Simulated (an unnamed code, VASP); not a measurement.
Ga2As5: VASP beside the unnamed code

```xyz
7
Lattice="7.3230 0.0000 0.0000 0.0000 7.3230 0.0000 0.0000 0.0000 4.9491" Properties=species:S:1:pos:R:3 pbc="T T T"
Ga    3.6615    3.6615    0.0000
Ga    0.0000    0.0000    0.0000
As    1.1135    3.6615    0.0000
As    6.2094    3.6615    0.0000
As    3.6615    1.1135    0.0000
As    3.6615    6.2094    0.0000
As    3.6615    3.6615    2.4745
```

Alike in both runs: functional PBE; k mesh 3 × 3 × 4; occupations gaussian, width 0.2 eV; no spin polarisation.

The unnamed code relaxed the structure, and its values are those at the end. VASP's run is a single point on that final structure, the one shown.

|  | VASP | unnamed code |
| --- | --- | --- |
| version | VASP 6.6.1 | unnamed code |
| potentials or method | VASP PAW PBE potentials, release 64 (Ga_d, As_d) | scalar-relativistic, plane waves, PAW |
| plane-wave cutoff (eV) | 510 | 420 |
| valence electrons in the cell | 101 | 101 |

|  | VASP | unnamed code | unnamed code less VASP |
| --- | --- | --- | --- |
| gap on the k mesh at the Fermi level (eV) | none | none | - |
| pressure (GPa) | 0.4 | 0.4 | -0.01 |
| rms of the force components (eV/Å) | 0.024 | 0.011 | -0.0126 |

A gap of «none» marks a metal or a gap that the smearing closes. With one functional, cell and mesh, what is left measures potentials, basis and numerics.

How long it took:

- unnamed code: 69 s of wall time on 1 thread of an Intel Xeon Platinum 8488C (Sapphire Rapids), started by `dft run input.yaml --threads 1 --pin off --max-ram 2560MiB --backend cpu --events-out ev --progress --plain --runs-dir out`.

Each run was timed once on a shared host, so it is rough. The unnamed code's time covers its whole relaxation, of 10 steps. The unnamed code was a development build.
